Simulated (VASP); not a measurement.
# Hf2Nb (Fd-3m) in VASP: notebook

Hf2Nb is run at these levels: PBE; tasks: single point, relaxation of cell and atoms.

Program: VASP 6.6.1. These are calculated values, not measurements. Logs are shortened: lines on timing, memory, paths and dates and some standing lists are left out, and cuts for length are marked.

### 1 The cell of the first run

The structure is cubic, space group Fd-3m (No. 227). The conventional cell has a = 8.004 Å, b = 8.004 Å, c = 8.004 Å, α = 90.00°, β = 90.00°, γ = 90.00°. Hf (site symmetry -3m) has 6 Hf at 2.83 Å and 6 Nb at 3.32 Å within 3.7 Å. Within 4.4 Å of Nb (site symmetry -43m) lie 12 Hf at 3.32 Å and 4 Nb at 3.47 Å.

### 2 Single point, PBE

The input, INCAR:

```
ALGO = Fast
EDIFF = 1E-7
ENCUT = 520
GGA = PE
ISIF = 2
ISMEAR = 0
LASPH = True
LCHARG = False
LREAL = False
LWAVE = False
NBANDS = 42
NELM = 60
PREC = Accurate
SIGMA = 0.1
```

The input, KPOINTS:

```
k-points
0
Gamma
  8 8 8
```

The input, POSCAR:

```
Hf2Nb
1.0
    0.0000000000      4.0022120456      4.0022120456
    4.0022120456      0.0000000000      4.0022120456
    4.0022120456      4.0022120456      0.0000000000
Hf Nb
4 2
Direct
    0.1250000000      0.1250000000      0.1250000000
    0.6250000000      0.1250000000      0.1250000000
    0.1250000000      0.1250000000      0.6250000000
    0.1250000000      0.6250000000      0.1250000000
    0.5000000000      0.5000000000      0.5000000000
    0.7500000000      0.7500000000      0.7500000000
```

Potentials or basis: VASP PAW PBE potentials, release 64 (Hf_pv, Nb_sv).

Run with:

```bash
cat potpaw_PBE.64/Hf_pv/POTCAR potpaw_PBE.64/Nb_sv/POTCAR > POTCAR
mpirun -np 1 vasp_std > vasp.out
```

OUTCAR:

```text
EDIFF = 1E-7
   ENCUT = 520
   GGA = PE
   ISIF = 2
   ISMEAR = 0
   LASPH = True
   LREAL = False
   NELM = 60
   PREC = Accurate

 ion  position               nearest neighbor table
   1  0.125  0.125  0.125-   2 2.83   3 2.83   4 2.83   3 2.83   4 2.83   2 2.83   6 3.32   5 3.32
                             6 3.32   5 3.32   6 3.32   5 3.32
   2  0.625  0.125  0.125-   1 2.83   3 2.83   4 2.83   1 2.83   3 2.83   4 2.83   5 3.32   6 3.32
                             6 3.32   5 3.32   5 3.32   6 3.32
   3  0.125  0.125  0.625-   1 2.83   1 2.83   2 2.83   4 2.83   4 2.83   2 2.83   6 3.32   5 3.32
                             6 3.32   5 3.32   6 3.32   5 3.32
   4  0.125  0.625  0.125-   1 2.83   3 2.83   1 2.83   2 2.83   3 2.83   2 2.83   5 3.32   6 3.32
                             6 3.32   5 3.32   6 3.32   5 3.32
   5  0.500  0.500  0.500-   1 3.32   3 3.32   1 3.32   3 3.32   2 3.32   4 3.32   2 3.32   4 3.32
                             4 3.32   1 3.32   3 3.32   2 3.32
   6  0.750  0.750  0.750-   2 3.32   4 3.32   2 3.32   4 3.32   1 3.32   3 3.32   1 3.32   3 3.32
                             1 3.32   3 3.32   2 3.32   4 3.32

  LATTYP: Found a face centered cubic cell.
 ALAT       =     8.0044240912

  Lattice vectors:

 A1 = (   0.0000000000,   4.0022120456,   4.0022120456)
 A2 = (   4.0022120456,   0.0000000000,   4.0022120456)
 A3 = (   4.0022120456,   4.0022120456,   0.0000000000)

Analysis of symmetry for initial positions (statically):
=====================================================================
 Subroutine PRICEL returns:
 Original cell was already a primitive cell.

 Routine SETGRP: Setting up the symmetry group for a
 face centered cubic supercell.

 Subroutine GETGRP returns: Found 48 space group operations
 (whereof 24 operations were pure point group operations)
 out of a pool of 48 trial point group operations.

The static configuration has the point symmetry T_d .
 The point group associated with its full space group is O_h .

Analysis of symmetry for dynamics (positions and initial velocities):
=====================================================================
 Subroutine PRICEL returns:
 Original cell was already a primitive cell.

 Routine SETGRP: Setting up the symmetry group for a
 face centered cubic supercell.

 Subroutine GETGRP returns: Found 48 space group operations
 (whereof 24 operations were pure point group operations)
 out of a pool of 48 trial point group operations.

The dynamic configuration has the point symmetry T_d .
 The point group associated with its full space group is O_h .

 Subroutine INISYM returns: Found 48 space group operations
 (whereof 24 operations are pure point group operations),
 and found     1 'primitive' translations

----------------------------------------------------------------------------------------

                                     Primitive cell

  volume of cell :     128.2125

  direct lattice vectors                    reciprocal lattice vectors
     0.000000000  4.002212046  4.002212046    -0.124930912  0.124930912  0.124930912
     4.002212046  0.000000000  4.002212046     0.124930912 -0.124930912  0.124930912
     4.002212046  4.002212046  0.000000000     0.124930912  0.124930912 -0.124930912

  length of vectors
     5.659982554  5.659982554  5.659982554     0.216386687  0.216386687  0.216386687

  position of ions in fractional coordinates (direct lattice)
     0.125000000  0.125000000  0.125000000
     0.625000000  0.125000000  0.125000000
     0.125000000  0.125000000  0.625000000
     0.125000000  0.625000000  0.125000000
     0.500000000  0.500000000  0.500000000
     0.750000000  0.750000000  0.750000000

  ion indices of the primitive-cell ions
   primitive index   ion index
                 1           1
                 2           2
                 3           3
                 4           4
                 5           5
                 6           6

----------------------------------------------------------------------------------------

 KPOINTS: k-points

Automatic generation of k-mesh.
 Grid dimensions read from file:
 generate k-points for:    8    8    8

 Generating k-lattice:

  Cartesian coordinates                     Fractional coordinates (reciprocal lattice)
    -0.015616364  0.015616364  0.015616364     0.125000000  0.000000000  0.000000000
     0.015616364 -0.015616364  0.015616364     0.000000000  0.125000000  0.000000000
     0.015616364  0.015616364 -0.015616364     0.000000000  0.000000000  0.125000000

  Length of vectors
     0.027048336  0.027048336  0.027048336

  Shift w.r.t. Gamma in fractional coordinates (k-lattice)
     0.000000000  0.000000000  0.000000000

 Subroutine IBZKPT returns following result:
 ===========================================

 Found     29 irreducible k-points:

 Following reciprocal coordinates:
            Coordinates               Weight
  0.000000  0.000000  0.000000      1.000000
  0.125000  0.000000  0.000000      8.000000
  0.250000  0.000000  0.000000      8.000000
  0.375000  0.000000  0.000000      8.000000
  0.500000  0.000000  0.000000      4.000000
  0.125000  0.125000  0.000000      6.000000
[... 16 lines left out ...]
  0.500000  0.250000  0.125000     48.000000
 -0.375000  0.250000  0.125000     24.000000
 [... further k-points ...]
   k-points           NKPTS =     29   k-points in BZ     NKDIM =     29   number of bands    NBANDS=     42
   number of dos      NEDOS =    301   number of ions     NIONS =      6
   total plane-waves  NPLWV =  74088
   dimension x,y,z NGX =    42 NGY =   42 NGZ =   42
   dimension x,y,z NGXF=    84 NGYF=   84 NGZF=   84
   ions per type =               4   2
   NGX,Y,Z   is equivalent  to a cutoff of  12.34, 12.34, 12.34 a.u.
   NGXF,Y,Z  is equivalent  to a cutoff of  24.67, 24.67, 24.67 a.u.
 SYSTEM =  unknown system
   PREC   = accura    normal or accurate (medium, high low for compatibility)
   ISTART =      0    job   : 0-new  1-cont  2-samecut
   ICHARG =      2    charge: 1-file 2-atom 10-const
   ISPIN  =      1    spin polarized calculation?
   LNONCOLLINEAR =      F non collinear calculations
   LSORBIT =      F    spin-orbit coupling
   LASPH  =      T    aspherical Exc in radial PAW
   ENCUT  =  520.0 eV  38.22 Ry    6.18 a.u.  10.52 10.52 10.52*2*pi/ulx,y,z
   NELM   =     60;   NELMIN=  2; NELMDL= -5     # of ELM steps
   EDIFF  = 0.1E-06   stopping-criterion for ELM
   LREAL  =      F    real-space projection
   EDIFFG = 0.1E-05   stopping-criterion for IOM
   NSW    =      0    number of steps for IOM
   IBRION =     -1    ionic relax: 0-MD 1-quasi-New 2-CG
   NFREE  =      0    steps in history (QN), initial steepest desc. (CG)
   ISIF   =      2    stress and relaxation
   ISYM   =      2    0-nonsym 1-usesym 2-fastsym
   POTIM  = 0.5000    time-step for ionic-motion
   TEBEG  =    0.0;   TEEND  =   0.0 temperature during run
   PSTRESS=    0.0 pullay stress
   NELECT =      66.0000    total number of electrons
   NUPDOWN=      -1.0000    fix difference up-down
   EMIN   =  10.00;   EMAX   =-10.00  energy-range for DOS
   EFERMI =   0.00;   METHOD = LEGACY
   ISMEAR =     0;   SIGMA  =   0.10  broadening in eV -4-tet -1-fermi 0-gaus
   EFERMI_NEDOS =   21; number of points for ismear=-14 and -15
   IALGO  =     68    algorithm
   IMIX   =      4    mixing-type and parameters
     AMIX     =   0.40;   BMIX     =  1.00
     AMIX_MAG =   1.60;   BMIX_MAG =  1.00
  volume/ion in A,a.u.               =      21.37       144.20
  Fermi-wavevector in a.u.,A,eV,Ry     =   1.312037  2.479390 23.421624  1.721441
  Thomas-Fermi vector in A             =   2.442457
   LORBIT       =      0    0 simple, 1 ext, 2 COOP (PROOUT), +10 PAW based schemes
   GGA     = PE    functional components
   LHFCALC =     F    Hartree Fock is set to
   AEXX    =    0.0000 exact exchange contribution
   IVDW    =     0    specifies the selected vdW correction
   LEPSILON=     F    determine dielectric tensor
   LRPA    =     F    only Hartree local field effects (RPA)
 non-spin polarized calculation
 RMM-DIIS sequential band-by-band and
 Gauss-broadening in eV      SIGMA  =   0.10
  energy-cutoff  :      520.00
  volume of cell :      128.21
 maximum number of plane-waves:      3479
   NGX = 21   NGY = 21   NGZ = 21

 number of electron      65.9999993 magnetization

 Free energy of the ion-electron system (eV)
  ---------------------------------------------------
  ext. energy  EPLUGINS =         0.00000000
  ---------------------------------------------------
  free energy    TOTEN  =       -57.02730198 eV

  energy without entropy =      -56.95912907  energy(sigma->0) =      -56.99321552

 E-fermi :   6.0242     XC(G=0): -11.5150

 val. band max:        6.0224589444   @ k =   0.2500   0.2500   0.0000
 cond. band min:       6.0245979971   @ k =   0.3750   0.0000   0.0000
 fundamental gap:      0.0021390527
 Fermi energy:         6.0241852581

 k-point     1 :       0.0000    0.0000    0.0000
  band No.  band energies     occupation
      1     -48.6704      2.00000
      2     -48.6523      2.00000
      3     -25.1748      2.00000
      4     -24.6843      2.00000
      5     -24.6843      2.00000
      6     -24.6843      2.00000
[... 34 lines left out ...]
     41       9.1882      0.00000
     42      10.9067      0.00000

 k-point     2 :       0.1250    0.0000    0.0000
  band No.  band energies     occupation
      1     -48.6699      2.00000
      2     -48.6528      2.00000
      3     -25.1342      2.00000
      4     -24.7082      2.00000
      5     -24.6996      2.00000
      6     -24.6996      2.00000
[... 34 lines left out ...]
     41       9.0684      0.00000
     42      10.8256      0.00000

 k-point     3 :       0.2500    0.0000    0.0000
  band No.  band energies     occupation
      1     -48.6686      2.00000
      2     -48.6542      2.00000
      3     -25.0299      2.00000
      4     -24.7162      2.00000
      5     -24.7162      2.00000
      6     -24.7086      2.00000
[... 897 lines left out ...]
      4     -24.7266      2.00000
      5     -24.7177      2.00000
      6     -24.6922      2.00000
[... 34 lines left out ...]
     41       8.8186      0.00000
     42       9.2321      0.00000

 k-point    24 :      -0.3750    0.2500    0.1250
  band No.  band energies     occupation
      1     -48.6646      2.00000
      2     -48.6582      2.00000
      3     -24.7646      2.00000
      4     -24.7272      2.00000
      5     -24.7199      2.00000
      6     -24.6889      2.00000
[... 34 lines left out ...]
     41       8.6349      0.00000
     42       9.1082      0.00000

 [... further k-points ...]

------------------------ aborting loop because EDIFF is reached ----------------------------------------

  FORCE on cell =-STRESS in cart. coord.  units (eV):
  Direction    XX          YY          ZZ          XY          YZ          ZX
  --------------------------------------------------------------------------------------
  -------------------------------------------------------------------------------------
  Total       -0.2568710     -0.2568710     -0.2568710      0.0000000      0.0000000      0.0000000
  in kB       -3.2099282     -3.2099282     -3.2099282      0.0000000      0.0000000      0.0000000
  external PRESSURE =      -3.2099282 kB  Pullay stress =       0.0000000 kB

 VOLUME and BASIS-vectors are now :
 -----------------------------------------------------------------------------
  energy-cutoff  :      520.00
  volume of cell :      128.21
      direct lattice vectors                 reciprocal lattice vectors
     0.000000000  4.002212046  4.002212046    -0.124930912  0.124930912  0.124930912
     4.002212046  0.000000000  4.002212046     0.124930912 -0.124930912  0.124930912
     4.002212046  4.002212046  0.000000000     0.124930912  0.124930912 -0.124930912

 POSITION                                       TOTAL-FORCE (eV/Angst)
 -----------------------------------------------------------------------------------
      1.00055      1.00055      1.00055         0.000000      0.000000      0.000000
      1.00055      3.00166      3.00166         0.000000      0.000000     -0.000000
      3.00166      3.00166      1.00055         0.000000      0.000000     -0.000000
      3.00166      1.00055      3.00166         0.000000      0.000000      0.000000
      4.00221      4.00221      4.00221         0.000000      0.000000      0.000000
      6.00332      6.00332      6.00332        -0.000000     -0.000000     -0.000000
 -----------------------------------------------------------------------------------
    total drift:                               -0.000000     -0.000000      0.000000

  FREE ENERGIE OF THE ION-ELECTRON SYSTEM (eV)
  ---------------------------------------------------
  free  energy   TOTEN  =       -57.0273019795 eV

  energy  without entropy=      -56.9591290657  energy(sigma->0) =      -56.99321552
```

Wall time 16 min (1 thread of Intel Xeon 6975P-C (Granite Rapids), shared host); peak memory 0.33 GiB.

What came out:

- Free energy: -57.0273 eV
- Pressure: -0.3 GPa
- Band gap on the k mesh: zero (bands 33 and 34 overlap by 0.44 eV)

Levels at points of the mesh, in eV from the Fermi level:
| k point | band 31 | band 32 | band 33 | band 34 | band 35 | band 36 |
| --- | --- | --- | --- | --- | --- | --- |
| (0.00, 0.00, 0.00) | -0.33 | -0.33 | 0.12 | 0.12 | 0.12 | 1.57 |
| (0.50, 0.00, 0.00) | 0.07 | 0.09 | 0.09 | 0.21 | 0.21 | 0.43 |
| (0.50, 0.50, 0.00) | -0.71 | -0.71 | -0.32 | -0.32 | 0.54 | 0.54 |

Caveat: spin-orbit coupling is left out, which moves the levels of the heavy elements.

### 3 Relaxation of cell and atoms, PBE

This run uses another cell than the first one, of 18.49 Å³/atom.

The input, INCAR:

```
ALGO = Fast
EDIFF = 1E-6
EDIFFG = -0.04
ENCUT = 600
GGA = PE
IBRION = 2
ISIF = 3
ISMEAR = 0
LASPH = True
LCHARG = False
LREAL = False
LWAVE = False
NELM = 80
NSW = 90
PREC = Accurate
SIGMA = 0.1
```

The input, KPOINTS:

```
k-points
0
Gamma
  4 4 4
```

The input, POSCAR:

```
Hf2Nb
1.0
    0.0000000000      3.8137804407      3.8137804407
    3.8137804407      0.0000000000      3.8137804407
    3.8137804407      3.8137804407      0.0000000000
Hf Nb
4 2
Direct
    0.6250000000      0.6250000000      0.6250000000
    0.1250000000      0.6250000000      0.6250000000
    0.6250000000      0.6250000000      0.1250000000
    0.6250000000      0.1250000000      0.6250000000
    0.0000000000      0.0000000000      0.0000000000
    0.2500000000      0.2500000000      0.2500000000
```

Potentials or basis: VASP PAW PBE potentials, release 64 (Hf_pv, Nb_sv).

Run with:

```bash
cat potpaw_PBE.64/Hf_pv/POTCAR potpaw_PBE.64/Nb_sv/POTCAR > POTCAR
mpirun -np 1 vasp_std > vasp.out
```

Run time: 15 min. Hardware: 1 thread of Intel Xeon 6975P-C (Granite Rapids), shared host; peak memory 0.36 GiB.

It converged, with:

* Free energy: -57.0144 eV
* Relaxed volume: 21.32 Å³/atom
* Relaxed cell: a = 5.656 Å, b = 5.656 Å, c = 5.656 Å, α = 60.00°, β = 60.00°, γ = 60.00°
* Space group after relaxing (to 0.1 Å): Fd-3m (No. 227)
* Energy gained by relaxing: 158.5 meV/atom
* Ionic steps: 3
* Pressure after relaxing: -0.2 GPa
* Band gap on the k mesh: zero (bands 33 and 34 overlap by 0.45 eV)

Step by step:
```tsv
step	energy change (eV)	largest force (eV/Å)	pressure (GPa)	volume (Å³)
1	0.0000	0.0000	20.26	110.94
2	0.3805	0.0000	-13.77	152.87
3	-0.9508	0.0000	-0.16	127.94
```

Final structure:
```xyz
6
Lattice="0.0000 3.9993 3.9993 3.9993 0.0000 3.9993 3.9993 3.9993 0.0000" Properties=species:S:1:pos:R:3 pbc="T T T"
Hf    4.9992    4.9992    4.9992
Hf    4.9992    2.9995    2.9995
Hf    2.9995    2.9995    4.9992
Hf    2.9995    4.9992    2.9995
Nb    0.0000    0.0000    0.0000
Nb    1.9997    1.9997    1.9997
```

Levels at points of the mesh, in eV from the Fermi level:
| k point | band 29 | band 30 | band 31 | band 32 | band 33 | band 34 | band 35 | band 36 | band 37 | band 38 |
| --- | --- | --- | --- | --- | --- | --- | --- | --- | --- | --- |
| (0.00, 0.00, 0.00) | -0.54 | -0.54 | -0.34 | -0.34 | 0.12 | 0.12 | 0.12 | 1.57 | 1.57 | 1.61 |
| (0.50, 0.00, 0.00) | -0.58 | -0.58 | 0.06 | 0.08 | 0.08 | 0.20 | 0.20 | 0.43 | 1.12 | 1.12 |
| (0.50, 0.50, 0.00) | -1.02 | -1.02 | -0.71 | -0.71 | -0.33 | -0.33 | 0.53 | 0.53 | 1.66 | 1.66 |

Caveat: the volume moved by over 15 % at a fixed basis, so the end points are rough; spin-orbit coupling is left out, which moves the levels of the heavy elements.

[end of part 1 of 2]

The gap in the log of VASP goes by the Fermi energy; the results here count the filled bands.